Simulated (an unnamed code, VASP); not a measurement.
## One calculation of B5As2, two programs

File INCAR:

```
PREC = Accurate
ENCUT = 560
EDIFF = 1E-7
ISMEAR = 0
SIGMA = 0.2
LREAL = False
LASPH = True
NELM = 120
ALGO = Normal
ISIF = 3
LWAVE = False
LCHARG = False
GGA = PE
IBRION = 2
NSW = 36
EDIFFG = -0.08
GGA_COMPAT = False
NELMIN = 4
```

Contents of KPOINTS:

```
regular mesh
0
Gamma
  5 5 2
```

Contents of POSCAR:

```
B5As2
1.0
    3.8129640600      0.0000000000      0.0000000000
   -1.9064820300      3.3021237400      0.0000000000
    0.0000000000      0.0000000000      7.9055125800
B As
5 2
Direct
    0.5000000000      0.0000000000      0.5000000000
    0.0000000000      0.5000000000      0.5000000000
    0.5000000000      0.5000000000      0.5000000000
    0.0000000000      0.0000000000      0.0000000000
    0.0000000000      0.0000000000      0.5000000000
    0.0000000000      0.0000000000      0.7736684000
    0.0000000000      0.0000000000      0.2263316000
```

Input for the unnamed code:

```yaml
crystal:
  lattice:
    - [3.81296406, 0.0, 0.0]
    - [-1.90648203, 3.30212374, 0.0]
    - [0.0, 0.0, 7.90551258]
  atoms:
    - { symbol: B, position: [0.5, 0.0, 0.5] }
    - { symbol: B, position: [0.0, 0.5, 0.5] }
    - { symbol: B, position: [0.5, 0.5, 0.5] }
    - { symbol: B, position: [0.0, 0.0, 0.0] }
    - { symbol: B, position: [0.0, 0.0, 0.5] }
    - { symbol: As, position: [0.0, 0.0, 0.7736684] }
    - { symbol: As, position: [0.0, 0.0, 0.2263316] }
basis:
  ecutwfc: 420
kpoints:
  mp_grid: { grid: [5, 5, 2] }
hamiltonian:
  xc: pbe
scf:
  occupations: { method: gaussian, width: 0.2 }
  lower_state_search: "off"
output:
  forces: true
  stress: true
  eigenvalues: true
relax:
  adjacent_minimum: "off"
  f_tol: 0.08
  max_steps: 16
  cell: { stress_tol: 0.8 }
```

Alike in both runs: task relaxation of cell and atoms; functional PBE; k mesh 5 × 5 × 2; occupations gaussian, width 0.2 eV; no spin polarisation.

```csv
,VASP,unnamed code
version,VASP 6.6.1,unnamed code
potentials or method,"VASP PAW PBE potentials, release 64 (B, As_d)","scalar-relativistic, plane waves, PAW"
plane-wave cutoff (eV),560,420
valence electrons in the cell,45,45
```

```tsv
	VASP	unnamed code	unnamed code less VASP
gap on the k mesh at the Fermi level, each at its own relaxed structure (eV)	none	none	-
relaxed volume (Å³/atom)	15.62	16.04	+0.418
relaxed length of the cell vector where the two differ most in proportion (Å)	10.890	11.235	+0.3453
```

A gap of «none» marks a metal or a gap that the smearing closes.

The k mesh is coarse, so the values compare programs but aren't converged.

Time and hardware:

- unnamed code: 31 s of wall time on 1 thread of an Arm Neoverse V2, started by `dft run input.yaml --threads 1 --pin off --max-ram 2560MiB --backend cpu --events-out ev --progress --plain --runs-dir out`.

Each run was timed once on a shared host, so it is rough. The unnamed code's time covers its whole relaxation, of 16 steps. The unnamed code was a development build.
